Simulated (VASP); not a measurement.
Input of a VASP 6.6.1 run:

The input INCAR:

```
SYSTEM = CaF2
ALGO = Normal
EDIFF = 1E-6
ENCUT = 600
GGA_COMPAT = .False.
ISIF = 2
ISMEAR = 0
LASPH = .True.
LCHARG = .False.
LREAL = .False.
LWAVE = .False.
NBANDS = 19
NELM = 120
PREC = Accurate
SIGMA = 0.01
```

File KPOINTS:

```
k-points
0
Gamma
  6 6 6
  0 0 0
```

The input POSCAR:

```
CaF2
1.0
    0.0000000000      2.6629661849      2.6629661849
    2.6629661849      0.0000000000      2.6629661849
    2.6629661849      2.6629661849      0.0000000000
Ca F
1 2
Direct
    0.0000000000      0.0000000000      0.0000000000
    0.2500000000      0.2500000000      0.2500000000
    0.7500000000      0.7500000000      0.7500000000
```

Potentials or basis: VASP PAW LDA potentials, release 64 (Ca_sv, F).

Command:

```console
$ cat potpaw_LDA.64/Ca_sv/POTCAR potpaw_LDA.64/F/POTCAR > POTCAR
$ mpirun -np 1 vasp_std > vasp.out
```

**Question.** Predict the band gap on the k mesh.

**Answer.** 7.36 eV (least direct gap 7.63 eV).

**Question.** What does it give for the pressure?

**Answer.** 0.5 GPa.

A k mesh can miss the band edges. As with any semilocal functional, this LDA gap is likely too small.

Timing: the LDA single point behind this (3 atoms in its input) needed 17 s on one MPI rank of AMD EPYC 7R43 (Zen 3). The host was shared with other jobs.
